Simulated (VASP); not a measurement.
Wanted: the native input for a VASP 6.6.1 run.

| Quantity | Value |
| --- | --- |
| Task | single point |
| Functional | PBE |
| Potentials or basis | VASP PAW PBE potentials, release 64 (Cr_pv) |
| Cutoff | 520 eV |
| k mesh | 7 × 10 × 7 |
| Occupations | fermi-dirac, width 0.05 eV |
| Spin | no spin polarisation |
| Dipole correction | no |
| Further INCAR settings | ALGO = Normal; EDIFF = 1e-06; NBANDS = 32 |

The structure of Cr lies in POSCAR:

```
Cr
1.0
    0.0000000000      2.9688993551      2.9688993551
    2.9688993551      0.0000000000      0.0000000000
    0.0000000000      2.9688993551     -2.9688993551
Cr
4
Direct
    0.0000000000      0.0000000000      0.0000000000
    0.5000000000      0.0000000000      0.5000000000
    0.5000000000      0.5000000000      0.0000000000
    0.0000000000      0.5000000000      0.5000000000
```

One way to write it, as run:

INCAR

```
  PREC = Accurate
  ENCUT = 520
  EDIFF = 1E-6
  ISMEAR = -1
  SIGMA = 0.05
  LREAL = F
  LASPH = T
  NELM = 60
  ALGO = Normal
  ISIF = 2
  LWAVE = F
  LCHARG = F
  GGA = PE
  NBANDS = 32
```

KPOINTS

```
Automatic mesh
0
Gamma
  7 10 7
```

Potentials or basis: VASP PAW PBE potentials, release 64 (Cr_pv).

Run with:

```bash
$ cat potpaw_PBE.64/Cr_pv/POTCAR > POTCAR
$ mpirun -np 1 vasp_std > vasp.out
```

Results of the run:

```yaml
Pressure: -24.9 GPa
Band_gap_on_the_k_mesh: zero (bands 24 and 25 overlap by 1.21 eV)
```

Caveat: the cell stands under tension; the run has no spin polarisation.

It took 47 s on 1 thread of Intel(R) Xeon(R) Platinum 8488C (Sapphire Rapids) (shared host), peak memory 0.2 GiB.
